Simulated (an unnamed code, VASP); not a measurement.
**Two plane-wave programs on La3LuO2**

```
La Lu O
1.0
     6.26594    0.00000    0.00000
    -3.13297    5.42646    0.00000
     0.00000    0.00000    8.49046
La Lu O
3 1 2
Direct
  0.33333 0.66667 0.50000
  0.66667 0.33333 0.50000
  0.00000 0.00000 0.50000
  0.00000 0.00000 0.00000
  0.00000 0.00000 0.24029
  0.00000 0.00000 0.75971
```

Alike in both runs: functional PBE; k mesh 3 × 3 × 2; occupations gaussian, width 0.1 eV; no spin polarisation.

The unnamed code relaxed the structure, and its values are those at the end. VASP's run is a single point on that final structure, the one shown.

|  | VASP | unnamed code |
| --- | --- | --- |
| version | VASP 6.6.1 | unnamed code |
| potentials or method | VASP PAW PBE potentials, release 64 (La, Lu, O_h) | scalar-relativistic, plane waves, PAW |
| plane-wave cutoff (eV) | 1340 | 420 |
| valence electrons in the cell | 70 | 70 |

```tsv
	VASP	unnamed code	unnamed code less VASP
gap on the k mesh at the Fermi level (eV)	none	none	-
pressure (GPa)	0.2	0.1	-0.15
rms of the force components (eV/Å)	0.058	0.010	-0.0476
```

A gap of «none» marks a metal or a gap that the smearing closes.

The k mesh is coarse, so the values compare programs but aren't converged. Spin-orbit coupling is off throughout.

Time and hardware:

- unnamed code: 59 s of wall time on 1 thread of an AMD EPYC (Zen 3), started by `dft run input.yaml --threads 1 --pin off --max-ram 2560MiB --backend cpu --events-out ev --progress --plain --runs-dir out`.

Each time is that of a single run on a shared host, so it is rough. The unnamed code's time covers its whole relaxation, of 3 steps. The unnamed code was a development build. These times show the scale of the cost.
